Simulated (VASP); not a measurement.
# MnO (Fm-3m) in VASP: further runs

Runs on MnO. Level: PBE. Tasks: single point.

All numbers are computed with VASP 6.6.1; they aren't measurements. Logs are shortened: lines on timing, memory, paths and dates and some standing lists are left out, and cuts for length are marked.

## Step 1: The cell of the first run

The structure is cubic, space group Fm-3m (No. 225). The conventional cell has a = 4.445 Å, b = 4.445 Å, c = 4.445 Å, α = 90.00°, β = 90.00°, γ = 90.00°. Mn (site symmetry m-3m) has 6 O at 2.22 Å within 2.9 Å. O (site symmetry m-3m) has 6 Mn at 2.22 Å within 2.9 Å.

## Step 2: Single point, PBE

INCAR reads:

```
SYSTEM = MnO
  ALGO = Normal
  EDIFF = 1E-6
  ENCUT = 600
  GGA = PE
  GGA_COMPAT = .False.
  ISIF = 2
  ISMEAR = -1
  LASPH = .True.
  LCHARG = .True.
  LELF = .True.
  LREAL = .False.
  LVHAR = .True.
  LWAVE = .False.
  NBANDS = 16
  NELM = 120
  PREC = Accurate
  SIGMA = 0.1
```

KPOINTS reads:

```
k-points
0
Gamma
  7 7 7
  0 0 0
```

POSCAR reads:

```
MnO
1.0
    0.0000000000      2.2224000000      2.2224000000
    2.2224000000      0.0000000000      2.2224000000
    2.2224000000      2.2224000000      0.0000000000
Mn O
1 1
Direct
    0.0000000000      0.0000000000      0.0000000000
    0.5000000000      0.5000000000      0.5000000000
```

Potentials or basis: VASP PAW PBE potentials, release 64 (Mn_pv, O).

Run with:

```
$ cat potpaw_PBE.64/Mn_pv/POTCAR potpaw_PBE.64/O/POTCAR > POTCAR
$ mpirun -np 1 vasp_std > vasp.out
```

OUTCAR:

```text
SYSTEM = MnO
   EDIFF = 1E-6
   ENCUT = 600
   GGA = PE
   ISIF = 2
   ISMEAR = -1
   LASPH = .True.
   LREAL = .False.
   NELM = 120
   PREC = Accurate

 ion  position               nearest neighbor table
   1  0.000  0.000  0.000-   2 2.22   2 2.22   2 2.22   2 2.22   2 2.22   2 2.22
   2  0.500  0.500  0.500-   1 2.22   1 2.22   1 2.22   1 2.22   1 2.22   1 2.22

  LATTYP: Found a face centered cubic cell.
 ALAT       =     4.4448000000

  Lattice vectors:

 A1 = (   0.0000000000,   2.2224000000,   2.2224000000)
 A2 = (   2.2224000000,   0.0000000000,   2.2224000000)
 A3 = (   2.2224000000,   2.2224000000,   0.0000000000)

Analysis of symmetry for initial positions (statically):
=====================================================================
 Subroutine PRICEL returns:
 Original cell was already a primitive cell.

 Routine SETGRP: Setting up the symmetry group for a
 face centered cubic supercell.

 Subroutine GETGRP returns: Found 48 space group operations
 (whereof 48 operations were pure point group operations)
 out of a pool of 48 trial point group operations.

The static configuration has the point symmetry O_h .

Analysis of symmetry for dynamics (positions and initial velocities):
=====================================================================
 Subroutine PRICEL returns:
 Original cell was already a primitive cell.

 Routine SETGRP: Setting up the symmetry group for a
 face centered cubic supercell.

 Subroutine GETGRP returns: Found 48 space group operations
 (whereof 48 operations were pure point group operations)
 out of a pool of 48 trial point group operations.

The dynamic configuration has the point symmetry O_h .

 Subroutine INISYM returns: Found 48 space group operations
 (whereof 48 operations are pure point group operations),
 and found     1 'primitive' translations

----------------------------------------------------------------------------------------

                                     Primitive cell

  volume of cell :      21.9531

  direct lattice vectors                    reciprocal lattice vectors
     0.000000000  2.222400000  2.222400000    -0.224982001  0.224982001  0.224982001
     2.222400000  0.000000000  2.222400000     0.224982001 -0.224982001  0.224982001
     2.222400000  2.222400000  0.000000000     0.224982001  0.224982001 -0.224982001

  length of vectors
     3.142948221  3.142948221  3.142948221     0.389680257  0.389680257  0.389680257

  position of ions in fractional coordinates (direct lattice)
     0.000000000  0.000000000  0.000000000
     0.500000000  0.500000000  0.500000000

  ion indices of the primitive-cell ions
   primitive index   ion index
                 1           1
                 2           2

----------------------------------------------------------------------------------------

 KPOINTS: k-points

Automatic generation of k-mesh.
 Grid dimensions read from file:
 generate k-points for:    7    7    7

 Generating k-lattice:

  Cartesian coordinates                     Fractional coordinates (reciprocal lattice)
    -0.032140286  0.032140286  0.032140286     0.142857143  0.000000000  0.000000000
     0.032140286 -0.032140286  0.032140286     0.000000000  0.142857143  0.000000000
     0.032140286  0.032140286 -0.032140286     0.000000000  0.000000000  0.142857143

  Length of vectors
     0.055668608  0.055668608  0.055668608

  Shift w.r.t. Gamma in fractional coordinates (k-lattice)
     0.000000000  0.000000000  0.000000000

 Subroutine IBZKPT returns following result:
 ===========================================

 Found     20 irreducible k-points:

 Following reciprocal coordinates:
            Coordinates               Weight
  0.000000  0.000000  0.000000      1.000000
  0.142857  0.000000  0.000000      8.000000
  0.285714  0.000000  0.000000      8.000000
  0.428571  0.000000  0.000000      8.000000
  0.142857  0.142857  0.000000      6.000000
  0.285714  0.142857  0.000000     24.000000
[... 12 lines left out ...]
 -0.428571  0.428571  0.142857     24.000000
 -0.285714  0.428571  0.142857     24.000000
   k-points           NKPTS =     20   k-points in BZ     NKDIM =     20   number of bands    NBANDS=     16
   number of dos      NEDOS =    301   number of ions     NIONS =      2
   total plane-waves  NPLWV =  21952
   dimension x,y,z NGX =    28 NGY =   28 NGZ =   28
   dimension x,y,z NGXF=    56 NGYF=   56 NGZF=   56
   ions per type =               1   1
   NGX,Y,Z   is equivalent  to a cutoff of  14.81, 14.81, 14.81 a.u.
   NGXF,Y,Z  is equivalent  to a cutoff of  29.62, 29.62, 29.62 a.u.
 SYSTEM =  MnO
   PREC   = accura    normal or accurate (medium, high low for compatibility)
   ISTART =      0    job   : 0-new  1-cont  2-samecut
   ICHARG =      2    charge: 1-file 2-atom 10-const
   ISPIN  =      1    spin polarized calculation?
   LNONCOLLINEAR =      F non collinear calculations
   LSORBIT =      F    spin-orbit coupling
   LASPH  =      T    aspherical Exc in radial PAW
   ENCUT  =  600.0 eV  44.10 Ry    6.64 a.u.   6.28  6.28  6.28*2*pi/ulx,y,z
   NELM   =    120;   NELMIN=  2; NELMDL= -5     # of ELM steps
   EDIFF  = 0.1E-05   stopping-criterion for ELM
   LREAL  =      F    real-space projection
   EDIFFG = 0.1E-04   stopping-criterion for IOM
   NSW    =      0    number of steps for IOM
   IBRION =     -1    ionic relax: 0-MD 1-quasi-New 2-CG
   NFREE  =      0    steps in history (QN), initial steepest desc. (CG)
   ISIF   =      2    stress and relaxation
   ISYM   =      2    0-nonsym 1-usesym 2-fastsym
   POTIM  = 0.5000    time-step for ionic-motion
   TEBEG  =    0.0;   TEEND  =   0.0 temperature during run
   PSTRESS=    0.0 pullay stress
   NELECT =      19.0000    total number of electrons
   NUPDOWN=      -1.0000    fix difference up-down
   EMIN   =  10.00;   EMAX   =-10.00  energy-range for DOS
   EFERMI =   0.00;   METHOD = LEGACY
   ISMEAR =    -1;   SIGMA  =   0.10  broadening in eV -4-tet -1-fermi 0-gaus
   EFERMI_NEDOS =   21; number of points for ismear=-14 and -15
   IALGO  =     38    algorithm
   IMIX   =      4    mixing-type and parameters
     AMIX     =   0.40;   BMIX     =  1.00
     AMIX_MAG =   1.60;   BMIX_MAG =  1.00
  volume/ion in A,a.u.               =      10.98        74.07
  Fermi-wavevector in a.u.,A,eV,Ry     =   1.560129  2.948216 33.116609  2.434002
  Thomas-Fermi vector in A             =   2.663386
   LORBIT       =      0    0 simple, 1 ext, 2 COOP (PROOUT), +10 PAW based schemes
   GGA     = PE    functional components
   LHFCALC =     F    Hartree Fock is set to
   AEXX    =    0.0000 exact exchange contribution
   IVDW    =     0    specifies the selected vdW correction
   LEPSILON=     F    determine dielectric tensor
   LRPA    =     F    only Hartree local field effects (RPA)
 non-spin polarized calculation
  energy-cutoff  :      600.00
  volume of cell :       21.95
 maximum number of plane-waves:       748
 NGX is ok and might be reduce to    28
   NGX = 13   NGY = 13   NGZ = 13

 number of electron      18.9999995 magnetization

 Free energy of the ion-electron system (eV)
  ---------------------------------------------------
  ext. energy  EPLUGINS =         0.00000000
  ---------------------------------------------------
  free energy    TOTEN  =       -14.36130172 eV

  energy without entropy =      -14.12765010  energy(sigma->0) =      -14.24447591

 E-fermi :   7.0334     XC(G=0): -12.0135

 val. band max:        7.0191692087   @ k =   0.4286   0.1429   0.0000
 cond. band min:       7.0468377952   @ k =   0.4286   0.2857   0.0000
 fundamental gap:      0.0276685865
 Fermi energy:         7.0333838684

 k-point     1 :       0.0000    0.0000    0.0000
  band No.  band energies     occupation
      1     -41.0667      2.00000
      2     -41.0666      2.00000
      3     -41.0666      2.00000
      4     -13.1404      2.00000
      5       3.2947      2.00000
      6       3.2947      2.00000
[... 8 lines left out ...]
     15      24.4071      0.00000
     16      24.4071      0.00000

 k-point     2 :       0.1429    0.0000    0.0000
  band No.  band energies     occupation
      1     -41.0798      2.00000
      2     -41.0683      2.00000
      3     -41.0683      2.00000
      4     -12.9838      2.00000
      5       2.1985      2.00000
      6       2.8350      2.00000
[... 8 lines left out ...]
     15      23.6612      0.00000
     16      23.6612      0.00000

 k-point     3 :       0.2857    0.0000    0.0000
  band No.  band energies     occupation
      1     -41.1091      2.00000
      2     -41.0720      2.00000
      3     -41.0720      2.00000
      4     -12.6098      2.00000
      5       0.5408      2.00000
      6       2.1043      2.00000
[... 8 lines left out ...]
     15      21.6436      0.00000
     16      21.6436      0.00000

 k-point     4 :       0.4286    0.0000    0.0000
  band No.  band energies     occupation
      1     -41.1325      2.00000
      2     -41.0749      2.00000
      3     -41.0749      2.00000
      4     -12.2830      2.00000
      5      -0.5150      2.00000
      6       1.6578      2.00000
[... 8 lines left out ...]
     15      20.1827      0.00000
     16      20.1827      0.00000

 k-point     5 :       0.1429    0.1429    0.0000
  band No.  band energies     occupation
      1     -41.0789      2.00000
      2     -41.0714      2.00000
      3     -41.0714      2.00000
      4     -12.9408      2.00000
      5       1.8119      2.00000
      6       2.9558      2.00000
[... 8 lines left out ...]
     15      22.9042      0.00000
     16      22.9042      0.00000

 k-point     6 :       0.2857    0.1429    0.0000
  band No.  band energies     occupation
      1     -41.1005      2.00000
      2     -41.0760      2.00000
      3     -41.0749      2.00000
      4     -12.6617      2.00000
      5       0.8017      2.00000
      6       2.2653      2.00000
[... 8 lines left out ...]
     15      20.5713      0.00000
     16      21.7974      0.00000

 k-point     7 :       0.4286    0.1429    0.0000
  band No.  band energies     occupation
      1     -41.1239      2.00000
      2     -41.0803      2.00000
      3     -41.0786      2.00000
      4     -12.3372      2.00000
      5      -0.0808      2.00000
      6       1.5966      2.00000
[... 8 lines left out ...]
     15      19.1181      0.00000
     16      20.6717      0.00000

 k-point     8 :      -0.4286    0.1429    0.0000
  band No.  band energies     occupation
      1     -41.1309      2.00000
      2     -41.0845      2.00000
      3     -41.0773      2.00000
      4     -12.2249      2.00000
      5      -0.3669      2.00000
      6       1.4638      2.00000
[... 8 lines left out ...]
     15      18.5715      0.00000
     16      20.3818      0.00000

 k-point     9 :      -0.2857    0.1429    0.0000
  band No.  band energies     occupation
      1     -41.1167      2.00000
      2     -41.0836      2.00000
      3     -41.0730      2.00000
      4     -12.4247      2.00000
      5       0.1487      2.00000
      6       1.7881      2.00000
[... 8 lines left out ...]
     15      19.0159      0.00000
     16      21.4247      0.00000
[... 96 lines left out ...]
 k-point    15 :       0.4286    0.4286    0.0000
  band No.  band energies     occupation
      1     -41.1256      2.00000
      2     -41.0906      2.00000
      3     -41.0906      2.00000
      4     -12.2995      2.00000
      5       0.3470      2.00000
      6       2.3754      2.00000
[... 8 lines left out ...]
     15      18.7453      0.00000
     16      21.5785      0.00000

 k-point    16 :      -0.4286    0.4286    0.0000
  band No.  band energies     occupation
      1     -41.1248      2.00000
      2     -41.0975      2.00000
      3     -41.0899      2.00000
      4     -12.2400      2.00000
      5       0.4836      2.00000
      6       1.7290      2.00000
[... 8 lines left out ...]
     15      17.6194      0.00000
     16      21.4556      0.00000

 k-point    17 :       0.4286    0.2857    0.1429
  band No.  band energies     occupation
      1     -41.1124      2.00000
      2     -41.0881      2.00000
      3     -41.0777      2.00000
      4     -12.4271      2.00000
      5       0.3307      2.00000
      6       1.9324      2.00000
[... 8 lines left out ...]
     15      17.8603      0.00000
     16      21.4177      0.00000

 k-point    18 :      -0.4286    0.2857    0.1429
  band No.  band energies     occupation
      1     -41.1217      2.00000
      2     -41.0958      2.00000
      3     -41.0822      2.00000
      4     -12.2319      2.00000
      5       0.1409      2.00000
      6       1.3471      2.00000
[... 8 lines left out ...]
     15      17.3188      0.00000
     16      20.4660      0.00000

 k-point    19 :      -0.4286    0.4286    0.1429
  band No.  band energies     occupation
      1     -41.1209      2.00000
      2     -41.0974      2.00000
      3     -41.0901      2.00000
      4     -12.2381      2.00000
      5       0.4734      2.00000
      6       1.7087      2.00000
[... 8 lines left out ...]
     15      17.2689      0.00000
     16      20.3933      0.00000

 k-point    20 :      -0.2857    0.4286    0.1429
  band No.  band energies     occupation
      1     -41.1126      2.00000
      2     -41.1095      2.00000
      3     -41.0888      2.00000
      4     -12.1886      2.00000
      5       0.8367      2.00000
      6       0.8943      2.00000
[... 8 lines left out ...]
     15      15.9359      0.00000
     16      19.8508      0.00000

------------------------ aborting loop because EDIFF is reached ----------------------------------------

  FORCE on cell =-STRESS in cart. coord.  units (eV):
  Direction    XX          YY          ZZ          XY          YZ          ZX
  --------------------------------------------------------------------------------------
  -------------------------------------------------------------------------------------
  Total       -4.4424366     -4.4424366     -4.4424366      0.0000000     -0.0000000      0.0000000
  in kB     -324.2165226   -324.2165226   -324.2165226      0.0000000     -0.0000000      0.0000000
  external PRESSURE =    -324.2165226 kB  Pullay stress =       0.0000000 kB

 VOLUME and BASIS-vectors are now :
 -----------------------------------------------------------------------------
  energy-cutoff  :      600.00
  volume of cell :       21.95
      direct lattice vectors                 reciprocal lattice vectors
     0.000000000  2.222400000  2.222400000    -0.224982001  0.224982001  0.224982001
     2.222400000  0.000000000  2.222400000     0.224982001 -0.224982001  0.224982001
     2.222400000  2.222400000  0.000000000     0.224982001  0.224982001 -0.224982001

 POSITION                                       TOTAL-FORCE (eV/Angst)
 -----------------------------------------------------------------------------------
      0.00000      0.00000      0.00000         0.000000      0.000000      0.000000
      2.22240      2.22240      2.22240        -0.000000     -0.000000     -0.000000
 -----------------------------------------------------------------------------------
    total drift:                                0.000000      0.000000      0.000000

  FREE ENERGIE OF THE ION-ELECTRON SYSTEM (eV)
  ---------------------------------------------------
  free  energy   TOTEN  =       -14.3613017194 eV

  energy  without entropy=      -14.1276500987  energy(sigma->0) =      -14.24447591
```

Run time: 11 s. Hardware: 1 thread of Intel Xeon 6975P-C, shared host; peak memory 0.16 GiB.

Results:

* Free energy: -14.3613 eV
* Pressure: -32.4 GPa

Caveat: an odd number of electrons without spin polarisation forces a metal; a magnetic or distorted state may lie lower; the run has no spin polarisation; semilocal functionals often make such compounds metallic where correlation or magnetic order opens a gap, which also shifts bond lengths. With open d or f shells a metallic result of PBE can be an artefact of self-interaction; +U or a hybrid may open a gap.

## Step 3: Single point, PBE

INCAR reads:

```
ALGO = Normal
EDIFF = 1E-6
ENCUT = 600
GGA = PE
GGA_COMPAT = F
ISIF = 2
ISMEAR = -1
LASPH = T
LCHARG = F
LREAL = F
LWAVE = F
NBANDS = 16
NELM = 120
PREC = Accurate
SIGMA = 0.05
```

KPOINTS reads:

```
k-points
0
Gamma
  7 7 7
```

POSCAR is that of step 2.

Potentials or basis: VASP PAW PBE potentials, release 64 (Mn_pv, O).

Run with:

```
$ cat potpaw_PBE.64/Mn_pv/POTCAR potpaw_PBE.64/O/POTCAR > POTCAR
$ mpirun -np 1 vasp_std > vasp.out
```

Wall time 12 s (1 thread of Intel Xeon 6975P-C, shared host); peak memory 0.15 GiB.

The run converged. Its results:

| Item | Value |
| --- | --- |
| Free energy | -14.2673 eV |
| Pressure | -33.5 GPa |

Levels at points of the mesh, in eV from the Fermi level:
| k point | band 6 | band 7 | band 8 | band 9 | band 10 | band 11 | band 12 | band 13 | band 14 | band 15 |
| --- | --- | --- | --- | --- | --- | --- | --- | --- | --- | --- |
| (0.00, 0.00, 0.00) | -3.73 | -3.73 | -1.14 | -1.14 | -1.14 | -0.58 | -0.58 | 0.40 | 14.90 | 17.39 |

Caveat: an odd number of electrons without spin polarisation forces a metal; a magnetic or distorted state may lie lower; the run has no spin polarisation; semilocal functionals often make such compounds metallic where correlation or magnetic order opens a gap, which also shifts bond lengths.

## Step 4: Single point, PBE

INCAR reads:

```
PREC = Accurate ; ENCUT = 600
EDIFF = 1E-6 ; ISMEAR = -1
SIGMA = 0.1 ; LREAL = F
LASPH = T ; NELM = 120
ALGO = Normal ; ISIF = 2
LWAVE = F ; LCHARG = T
GGA = PE ; LELF = T
LVHAR = T ; NBANDS = 16
GGA_COMPAT = F
```

KPOINTS reads:

```
regular mesh
0
Gamma
  7 7 7
```

POSCAR is that of step 3.

Run with:

```
$ cat potpaw_PBE.64/Mn_pv/POTCAR potpaw_PBE.64/O/POTCAR > POTCAR
$ mpirun -np 1 vasp_std > vasp.out
```

Wall time 8.2 s (1 thread of Intel Xeon 6975P-C, shared host); peak memory 0.16 GiB.

The run converged. Its results:

* Free energy: -14.3613 eV
* Pressure: -32.4 GPa

Levels at points of the mesh, in eV from the Fermi level:
```csv
k point,band 7,band 8,band 9,band 10,band 11,band 12,band 13,band 14
"(0.00, 0.00, 0.00)",-3.74,-1.14,-1.14,-1.14,-0.59,-0.59,0.38,14.88
```

Caveat: an odd number of electrons without spin polarisation forces a metal; a magnetic or distorted state may lie lower; the run has no spin polarisation; semilocal functionals often make such compounds metallic where correlation or magnetic order opens a gap, which also shifts bond lengths. Spin polarisation is off, so any magnetic state and its effect on volume and gap are missing.
